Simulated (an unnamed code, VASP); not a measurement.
## Two plane-wave programs on SnGeTe2

```
Sn Ge Te
1.0
     4.53631    0.00000    0.00000
     0.00000    4.36514    0.00000
    -0.22347    0.00000    6.31232
Sn Ge Te
1 1 2
Direct
  0.51010 0.00000 0.49319
  0.04641 0.50000 0.97571
  0.98510 0.50000 0.52391
  0.45838 0.00000 0.00720
```

Change from the starting cell: the structure that the rattled cell fell into.

Alike in both runs: task single point; functional PBE; k mesh 4 × 4 × 4; occupations gaussian, width 0.1 eV; no spin polarisation.

|  | VASP | unnamed code |
| --- | --- | --- |
| version | VASP 6.6.1 | unnamed code |
| potentials or method | VASP PAW PBE potentials, release 64 (Sn_d, Ge_d, Te), cutoff 520 eV | scalar-relativistic, plane waves, PAW |
| valence electrons in the cell | 40 | 60 |

```tsv
	VASP	unnamed code	unnamed code less VASP
gap on the k mesh at the Fermi level (eV)	0.16	0.16	-0.003
least direct gap on the mesh (eV)	0.16	0.16	-0.003
pressure (GPa)	-0.1	-0.1	+0.01
traceless stress, the component that is largest in VASP (GPa)	0.17	0.17	-0.002
rms of the force components (eV/Å)	0.027	0.029	+0.0022
```

Atom by atom the forces differ by 0.004 eV/Å (rms over components). With one functional, cell and mesh, what is left measures potentials, basis and numerics. VASP's potentials hold 40 valence electrons a cell and the unnamed code's 60, so a difference there can come from the potentials and not from the codes.

Spin-orbit coupling is off throughout.

How long it took:

|  | VASP | unnamed code |
| --- | --- | --- |
| wall time | not given | 9.3 s |
| run on | 1 core | 1 thread |
| processor | Intel Xeon 6975P-C (Granite Rapids) | Arm Neoverse V2 |
| launch command | `mpirun -np 1 vasp_std > vasp.out` | `dft run input.yaml --threads 1 --pin off --max-ram 3072MiB --backend cpu --events-out ev --progress --plain --runs-dir out` |

Each run was timed once on a shared host, so it is rough. A run may also have computed things that aren't shown. The unnamed code was a development build. These times show the scale of the cost.
